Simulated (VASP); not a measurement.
A run of VASP 6.6.1:

POSCAR

```
InF3
1.0
    2.6880685538      1.5519571032      4.8517703756
   -2.6880685538      1.5519571032      4.8517703756
    0.0000000000     -3.1039142063      4.8517703756
In F
2 6
Direct
    0.0000000000      0.0000000000      0.0000000000
    0.5000000000      0.5000000000      0.5000000000
    0.8729801792      0.6270198208      0.2500000000
    0.2500000000      0.8729801792      0.6270198208
    0.6270198208      0.2500000000      0.8729801792
    0.1270198208      0.3729801792      0.7500000000
    0.7500000000      0.1270198208      0.3729801792
    0.3729801792      0.7500000000      0.1270198208
```

Contents of INCAR.step1:

```
SYSTEM = InF3
PREC = Accurate
ENCUT = 520
ISMEAR = 0
SIGMA = 0.02
LREAL = .False.
LASPH = .True.
NELM = 80
NBANDS = 44
GGA = PE
ALGO = Normal
EDIFF = 1E-4
LWAVE = .True.
LCHARG = .False.
```

File INCAR.step2:

```
SYSTEM = InF3
PREC = Accurate
ENCUT = 520
EDIFF = 1E-6
ISMEAR = 0
SIGMA = 0.02
LREAL = .False.
LASPH = .True.
NELM = 80
ALGO = Normal
ISIF = 2
LWAVE = .False.
LCHARG = .True.
METAGGA = R2SCAN
LMIXTAU = .True.
LELF = .True.
LVHAR = .True.
NBANDS = 44
ISTART = 1
```

The input KPOINTS:

```
regular mesh
0
Gamma
  6 6 6
  0 0 0
```

Potentials or basis: VASP PAW PBE potentials, release 64 (In_d, F).

Command:

```bash
$ cat potpaw_PBE.64/In_d/POTCAR potpaw_PBE.64/F/POTCAR > POTCAR
$ cp INCAR.step1 INCAR
$ mpirun -np 1 vasp_std > vasp.out
$ cp INCAR.step2 INCAR
$ mpirun -np 1 vasp_std > vasp.out
```

Hardware: 1 thread of Intel(R) Xeon(R) 6975P-C (Granite Rapids), with other jobs on the host.

Problem. How long does it take, and how much memory?

Solution. Wall time 10 min on 1 thread of Intel(R) Xeon(R) 6975P-C (Granite Rapids), on a shared host, peak memory 0.43 GiB. Counts: k points 32.
